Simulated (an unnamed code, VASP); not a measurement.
# One calculation of GaAs, two programs

```
CELL_PARAMETERS angstrom
1.82111 -6.27222 0.00000
1.82111 6.27222 0.00000
0.00000 0.00000 3.67458
ATOMIC_POSITIONS crystal
Ga 0.67230 0.32770 0.75000
Ga 0.32770 0.67230 0.25000
As 0.88367 0.11633 0.75000
As 0.11633 0.88367 0.25000
```

Alike in both runs: functional PBE; k mesh 14 × 14 × 12; occupations gaussian, width 0.1 eV; no spin polarisation.

The unnamed code relaxed the structure, and its values are those at the end. VASP's run is a single point on that final structure, the one shown.

```csv
,VASP,unnamed code
version,VASP 6.6.1,unnamed code
potentials or method,"VASP PAW PBE potentials, release 64 (Ga_d, As)","scalar-relativistic, plane waves, PAW"
plane-wave cutoff (eV),520,420
valence electrons in the cell,36,56
```

```tsv
	VASP	unnamed code	unnamed code less VASP
gap on the k mesh at the Fermi level (eV)	none	none	-
pressure (GPa)	0.2	0.0	-0.19
rms of the force components (eV/Å)	0.011	0.002	-0.0091
```

A gap of «none» marks a metal or a gap that the smearing closes. The functional is the same, so the differences come from potentials, cutoffs and numerics. VASP's potentials hold 36 valence electrons a cell and the unnamed code's 56, so a difference there can come from the potentials and not from the codes.

Time and hardware:

|  | unnamed code | VASP |
| --- | --- | --- |
| wall time | 150 s | not given |
| run on | 1 thread | 1 core |
| processor | Intel Xeon 6975P-C (Granite Rapids) | Intel Xeon Platinum 8488C (Sapphire Rapids) |
| launch command | `dft run input.yaml --threads 1 --pin off --max-ram 2560MiB --backend cpu --events-out ev --progress --plain --runs-dir out` | `mpirun -np 1 vasp_std > vasp.out` |

Each run was timed once on a shared host, so it is rough. The unnamed code's time covers its whole relaxation, of 5 steps. The unnamed code was a development build.
